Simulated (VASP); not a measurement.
Input of a VASP 6.6.1 run:

File INCAR:

```
PREC     = Accurate       # precision mode
ENCUT    = 520            # plane-wave cutoff, eV
EDIFF    = 1E-6           # SCF threshold, eV
ISMEAR   = 0              # smearing method
SIGMA    = 0.03           # smearing width, eV
LREAL    = Auto         
LASPH    = T              # aspherical terms in the spheres
NELM     = 120            # most SCF steps
ALGO     = Normal         # electronic algorithm
ISIF     = 2              # what is computed and relaxed
LWAVE    = F              # write WAVECAR
LCHARG   = F              # write CHGCAR
GGA      = RE             # functional
IVDW     = 12             # dispersion correction
NBANDS   = 376            # bands
GGA_COMPAT= F            
NELMDL   = -8
```

Contents of KPOINTS:

```
Automatic mesh
0
Gamma
  1 1 1
```

POSCAR

```
Ga36H4CN36O
1.0
    9.5670000000      0.0000000000      0.0000000000
    0.0000000000     10.3700000000      0.0000000000
    0.0000000000      0.0000000000     21.9440950296
Ga N O C H
36 36 1 1 4
Direct
    0.1666666700      0.0000000000      0.1139258600
    0.0000000000      0.2500000000      0.1558772400
   -0.0002659600      0.0056012900      0.2414924000
    0.1663787300      0.2578744000      0.2808625900
    0.1627656900      0.0036981800      0.3681334500
    0.0001224800      0.2715826400      0.3970383600
    0.1666666700      0.5000000000      0.1139258600
    0.0000000000      0.7500000000      0.1558772400
   -0.0003478400      0.5071781700      0.2414077400
    0.1684685000      0.7554148200      0.2828382000
    0.1656501300      0.5066915700      0.3703921600
    0.0016992000      0.7701278200      0.3978893900
    0.5000000000      0.0000000000      0.1139258600
    0.3333333300      0.2500000000      0.1558772400
    0.3333297700      0.0065790500      0.2408165000
    0.5002855200      0.2578705600      0.2808650000
    0.5038923200      0.0036716500      0.3681369400
    0.3333083900      0.2727820100      0.3955882100
    0.5000000000      0.5000000000      0.1139258600
    0.3333333300      0.7500000000      0.1558772400
    0.3333314400      0.5067394000      0.2413654100
    0.4982133000      0.7554224500      0.2828237600
    0.5009941600      0.5066788900      0.3703669100
    0.3333936400      0.7535255700      0.4131586800
    0.8333333300      0.0000000000      0.1139258600
    0.6666666700      0.2500000000      0.1558772400
    0.6669348800      0.0056023400      0.2414917300
    0.8333338000      0.2572075100      0.2812701400
    0.8333274000      0.0038592900      0.3716844600
    0.6665290100      0.2715791600      0.3970437600
    0.8333333300      0.5000000000      0.1139258600
    0.6666666700      0.7500000000      0.1558772400
    0.6670193700      0.5071963800      0.2414021500
    0.8333428700      0.7565936100      0.2816920400
    0.8333125700      0.5048949600      0.3714070400
    0.6649950700      0.7700930900      0.3978896900
    0.1666666700      0.1885000000      0.1139258600
    0.0000000000      0.4385000000      0.1558772400
   -0.0000457400      0.1928255900      0.2426906600
    0.1663142000      0.4449291800      0.2817460800
    0.1666967300      0.1912528100      0.3684209200
    0.0003705500      0.4455139600      0.4083512800
    0.1666666700      0.6885000000      0.1139258600
    0.0000000000      0.9385000000      0.1558772400
    0.0005519200      0.6941733500      0.2428986600
    0.1678063000      0.9440438100      0.2820370200
    0.1685338200      0.6940261300      0.3686090000
    0.0008053800      0.9452809700      0.4086685600
    0.5000000000      0.1885000000      0.1139258600
    0.3333333300      0.4385000000      0.1558772400
    0.3333338700      0.1934788100      0.2426693100
    0.5003623200      0.4449237500      0.2817369800
    0.4999403000      0.1912470300      0.3684333200
    0.3333312100      0.4460520100      0.4062646600
    0.5000000000      0.6885000000      0.1139258600
    0.3333333300      0.9385000000      0.1558772400
    0.3333334300      0.6934482500      0.2423279500
    0.4988604400      0.9440503500      0.2820358400
    0.4981813000      0.6940181400      0.3685715900
    0.3333154800      0.9427202000      0.4062843000
    0.8333333300      0.1885000000      0.1139258600
    0.6666666700      0.4385000000      0.1558772400
    0.6667086500      0.1928276800      0.2426916000
    0.8333225000      0.4447809000      0.2822289600
    0.8333249300      0.1918138300      0.3687398900
    0.6662552300      0.4455140000      0.4083660300
    0.8333333300      0.6885000000      0.1139258600
    0.6666666700      0.9385000000      0.1558772400
    0.6661356200      0.6941862500      0.2428923800
    0.8333317300      0.9444802800      0.2825735100
    0.8333557500      0.6926571600      0.3693259500
    0.6658575600      0.9452570000      0.4086604500
    0.3338875100      0.7406239600      0.4959923400
    0.3352633400      0.6239423400      0.5296086600
    0.3355033300      0.6485160200      0.5784534900
    0.2429415700      0.5633540200      0.5202111100
    0.4284336300      0.5647047700      0.5198696100
    0.3333352400      0.9701430800      0.4512306600
```

Potentials or basis: VASP PAW PBE potentials, release 64 (Ga_d, N, O, C, H).

Launch:

```bash
$ cat potpaw_PBE.64/Ga_d/POTCAR potpaw_PBE.64/N/POTCAR potpaw_PBE.64/O/POTCAR potpaw_PBE.64/C/POTCAR potpaw_PBE.64/H/POTCAR > POTCAR
$ mpirun -np 1 vasp_gam > vasp.out
```

Problem. Predict the band gap on the k mesh.

Solution. 0.74 eV.

Problem. Predict the largest force.

Solution. 2.456 eV/Å.

Problem. Predict the dispersion energy per atom.

Solution. -0.354 eV.

Forces on the atoms (eV/Å):
```
Ga  -0.016  1.901  1.513
Ga  -0.004 -0.979 -1.161
Ga  -0.002  0.010  0.023
Ga  -0.002  0.011 -0.030
Ga  -0.019 -0.009 -0.061
Ga  -0.001  0.004  0.001
Ga   0.002  1.908  1.511
Ga   0.022 -1.022 -1.075
Ga   0.000  0.003  0.025
Ga   0.004  0.004 -0.019
Ga   0.011 -0.019 -0.046
Ga   0.009  0.001  0.000
Ga   0.016  1.901  1.513
Ga   0.000 -0.945 -1.200
Ga   0.001  0.009  0.018
Ga   0.003  0.010 -0.029
Ga   0.018 -0.006 -0.061
Ga   0.003  0.030 -0.004
Ga  -0.002  1.908  1.511
Ga   0.000 -1.033 -1.116
Ga   0.000  0.002  0.026
Ga  -0.004  0.004 -0.018
Ga  -0.008 -0.018 -0.044
Ga   0.001 -0.022 -0.103
Ga   0.000  1.907  1.547
Ga   0.004 -0.979 -1.160
Ga   0.002  0.011  0.023
Ga  -0.001  0.007 -0.026
Ga   0.000 -0.006 -0.056
Ga  -0.001  0.004  0.001
Ga   0.000  1.895  1.494
Ga  -0.022 -1.022 -1.076
Ga   0.000  0.002  0.025
Ga   0.000  0.009 -0.028
Ga   0.000 -0.010 -0.059
Ga  -0.010  0.004 -0.001
N    0.004 -0.605  0.350
N   -0.012 -0.325 -0.725
N    0.002  0.000  0.014
N   -0.002  0.006 -0.013
N    0.013 -0.034 -0.006
N    0.003  0.025  0.077
N   -0.009 -0.583  0.335
N    0.005 -0.312 -0.703
N    0.000  0.005  0.016
N    0.007 -0.003 -0.010
N    0.015 -0.008 -0.022
N    0.008  0.024  0.082
N   -0.004 -0.605  0.350
N    0.000 -0.339 -0.748
N    0.000 -0.003  0.015
N    0.001  0.006 -0.013
N   -0.012 -0.035 -0.007
N   -0.001  0.013  0.052
N    0.009 -0.583  0.335
N    0.000 -0.315 -0.757
N    0.000  0.004  0.017
N   -0.007 -0.003 -0.010
N   -0.014 -0.010 -0.022
N    0.000  0.048  0.044
N    0.000 -0.612  0.338
N    0.012 -0.325 -0.726
N   -0.001 -0.001  0.014
N    0.001  0.009 -0.014
N    0.000 -0.031 -0.016
N   -0.002  0.026  0.075
N    0.000 -0.576  0.352
N   -0.005 -0.312 -0.704
N    0.000  0.005  0.016
N    0.001  0.005 -0.012
N    0.000 -0.025 -0.010
N   -0.008  0.022  0.083
O   -0.005  0.243 -0.021
C   -0.009 -0.247  0.106
H    0.003  0.013  0.044
H   -0.023 -0.025 -0.004
H    0.026 -0.023 -0.004
H    0.000  0.008 -0.027
```

Caveat: the k points lie up to 0.66 Å⁻¹ apart; there is no dipole correction, which matters where the two faces differ; semilocal functionals underestimate gaps, and a narrow one can read as zero; the PAW data sets were made with another functional, which shifts forces and pressure a little.

Cost: the revPBE+D3(BJ) single point behind this (78 atoms in its input) needed 91 min on one MPI rank of Intel Xeon 8259CL. The host was shared with other jobs, which can slow a run.
